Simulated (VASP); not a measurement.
BaTe:

```xyz
2
Lattice="0.0000 3.4326 3.4326 3.4326 0.0000 3.4326 3.4326 3.4326 0.0000" Properties=species:S:1:pos:R:3 pbc="T T T"
Ba    0.0000    0.0000    0.0000
Te    3.4326    3.4326    3.4326
```

* Program: VASP 6.6.1
* Task: relaxation of cell and atoms
* Functional: revPBE
* Potentials or basis: VASP PAW PBE potentials, release 64 (Ba_sv, Te)
* Cutoff: 280 eV
* k mesh: 5 × 5 × 5
* Occupations: gaussian, width 0.03 eV
* Spin: no spin polarisation

At the start: pressure 4.4 GPa; volume 40.44 Å³/atom.

**Question.** Where does the relaxation end?

**Answer.** Over 6 steps the energy falls by 68.0 meV/atom and the volume is 45.96 Å³/atom (+13.6 %); space group Fm-3m (No. 225, to 0.1 Å) before and after.

Step by step:
```csv
step,energy change (eV),largest force (eV/Å),pressure (GPa),volume (Å³)
1,0.0000,0.0000,4.38,80.89
2,-0.1280,0.0000,-0.70,94.54
3,-0.1340,0.0000,0.02,91.80
4,-0.1340,0.0000,-0.03,92.03
5,-0.1340,0.0000,-0.01,91.93
6,-0.1360,0.0000,0.01,91.93
```

Final structure:
```xyz
2
Lattice="0.0000 3.5821 3.5821 3.5821 0.0000 3.5821 3.5821 3.5821 0.0000" Properties=species:S:1:pos:R:3 pbc="T T T"
Ba    0.0000    0.0000    0.0000
Te    3.5821    3.5821    3.5821
```

Where two steps share one volume, the run began anew on that cell with a basis built for it.

Caveat: the PAW data sets were made with another functional, which shifts forces and pressure a little.

Run time: the revPBE cell relaxation behind this (2 atoms in its input) needed 21 s on one MPI rank of AMD EPYC 9R45 (Zen 5). Launch command: `mpirun -np 1 vasp_std > vasp.out`. The host was shared with other jobs, which can slow a run.
